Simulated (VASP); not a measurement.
Si3Sb, 4 atoms in the cell. It takes space group I4/mmm (No. 139, tetragonal). The conventional cell has a = 4.025 Å, b = 4.025 Å, c = 8.992 Å, α = 90.00°, β = 90.00°, γ = 90.00°. Si (site symmetry 4/mmm) has 4 Sb at 2.85 Å and 8 Si at 3.02 Å within 3.8 Å. Within 3.8 Å of Si (site symmetry -4m2) lie 8 Si at 2.85 to 3.02 Å and 4 Sb at 3.02 Å. Sb (site symmetry 4/mmm) has 12 Si at 2.85 to 3.02 Å within 3.8 Å. 

```yaml
Program: VASP 6.6.1
Task: single point
Functional: PBE
Potentials_or_basis: VASP PAW PBE potentials, release 64 (Si, Sb)
Cutoff: 520 eV
k_mesh: 6 × 6 × 6
Occupations: gaussian, width 0.1 eV
Spin: no spin polarisation
Dipole_correction: no
Further_INCAR_settings: ALGO = Normal; EDIFF = 1e-07; NBANDS = 16
```

Potentials or basis: VASP PAW PBE potentials, release 64 (Si, Sb).

The run is started by

```console
$ cat potpaw_PBE.64/Si/POTCAR potpaw_PBE.64/Sb/POTCAR > POTCAR
$ mpirun -np 1 vasp_std > vasp.out
```

Hardware: 1 thread of Intel(R) Xeon(R) 6975P-C (Granite Rapids), on a shared host.

Q: How long does it take, and how much memory?

A: Run time: 27 s on 1 thread of Intel(R) Xeon(R) 6975P-C (Granite Rapids), on a shared host, peak memory 0.24 GiB. Counts: scf iterations 13, k points 30.
